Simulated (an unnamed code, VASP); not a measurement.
## Two plane-wave programs on PbF2

The input POSCAR:

```
PbF2
1.0
    0.0000000000      3.0478085625      3.0478085625
    2.9698500000      0.0779585625      2.9698500000
    2.9698500000      2.9698500000      0.0779585625
Pb F
1 2
Direct
    0.0000000000      0.0000000000      0.0000000000
    0.2500000000      0.2500000000      0.2500000000
    0.7500000000      0.7500000000      0.7500000000
```

File INCAR.step1:

```
SYSTEM = PbF2
PREC     = Accurate       ! precision mode
ENCUT    = 520            ! plane-wave cutoff, eV
ISMEAR   = 0              ! smearing method
SIGMA    = 0.05           ! smearing width, eV
LREAL    = .FALSE.        ! projectors in reciprocal space
LASPH    = .TRUE.         ! aspherical terms in the spheres
NELM     = 80             ! most SCF steps
NBANDS   = 21             ! bands
GGA      = PE             ! functional
ALGO     = Normal         ! electronic algorithm
EDIFF    = 1E-4           ! SCF threshold, eV
LWAVE    = .TRUE.         ! write WAVECAR
LCHARG   = .FALSE.        ! write CHGCAR
```

The input INCAR.step2:

```
SYSTEM = PbF2
PREC     = Accurate       ! precision mode
ENCUT    = 520            ! plane-wave cutoff, eV
EDIFF    = 1E-7           ! SCF threshold, eV
ISMEAR   = 0              ! smearing method
SIGMA    = 0.05           ! smearing width, eV
LREAL    = .FALSE.        ! projectors in reciprocal space
LASPH    = .TRUE.         ! aspherical terms in the spheres
NELM     = 80             ! most SCF steps
ALGO     = Normal         ! electronic algorithm
ISIF     = 2              ! what is computed and relaxed
LWAVE    = .FALSE.        ! write WAVECAR
LCHARG   = .TRUE.         ! write CHGCAR
METAGGA  = R2SCAN         ! meta-GGA
LMIXTAU  = .TRUE.       
LELF     = .TRUE.         ! ELF
LVHAR    = .TRUE.       
NBANDS   = 21             ! bands
ISTART   = 1
```

KPOINTS

```
Automatic mesh
0
G
  8 8 8
  0 0 0
```

Input for the unnamed code:

```yaml
crystal:
  lattice:
    - [0.0, 3.0478085625, 3.0478085625]
    - [2.96985, 0.0779585625, 2.96985]
    - [2.96985, 2.96985, 0.0779585625]
  atoms:
    - { symbol: Pb, position: [0.0, 0.0, 0.0] }
    - { symbol: F, position: [0.25, 0.25, 0.25] }
    - { symbol: F, position: [0.75, 0.75, 0.75] }
basis:
  ecutwfc: 500
kpoints:
  mp_grid: { grid: [8, 8, 8] }
hamiltonian:
  xc: r2scan
scf:
  occupations: { method: gaussian, width: 0.05 }
output:
  forces: true
  stress: true
  eigenvalues: true
  write_density: true
  write_potential: true
  elf: true
  volumetric_format: npy
```

Change from the starting cell: strain +0.0525 x Voigt [0, 0, 0, 1, 0, 0], atoms carried along.

Alike in both runs: task single point; functional r2SCAN; k mesh 8 × 8 × 8; occupations gaussian, width 0.05 eV; no spin polarisation.

```csv
,VASP,unnamed code
version,VASP 6.6.1,unnamed code
potentials or method,"VASP PAW PBE potentials, release 64 (Pb_d, F)","scalar-relativistic, plane waves, PAW"
plane-wave cutoff (eV),520,500
valence electrons in the cell,28,28
```

|  | VASP | unnamed code | unnamed code less VASP |
| --- | --- | --- | --- |
| gap on the k mesh at the Fermi level (eV) | 4.91 | 4.91 | +0.002 |
| least direct gap on the mesh (eV) | 5.05 | 5.05 | -0.002 |
| pressure (GPa) | -0.5 | -0.4 | +0.09 |
| traceless stress, the component that is largest in VASP (GPa) | -1.76 | -1.70 | +0.058 |
| rms of the force components (eV/Å) | 0.067 | 0.064 | -0.0031 |

VASP's potentials were made for PBE, not for r2SCAN. Atom by atom the forces differ by 0.003 eV/Å (rms over components).

Neither program's run includes spin-orbit coupling.

How long it took:

- unnamed code: 7.9 s of wall time on 1 thread of a virtual AMD Turin (Zen 5), started by `dft run input.yaml --threads 1 --pin off --max-ram 2560MiB --backend cpu --events-out ev --progress --plain --runs-dir out`.

Each run was timed once on a shared host, so it is rough. A run may also have computed things that aren't shown. The unnamed code was a development build.
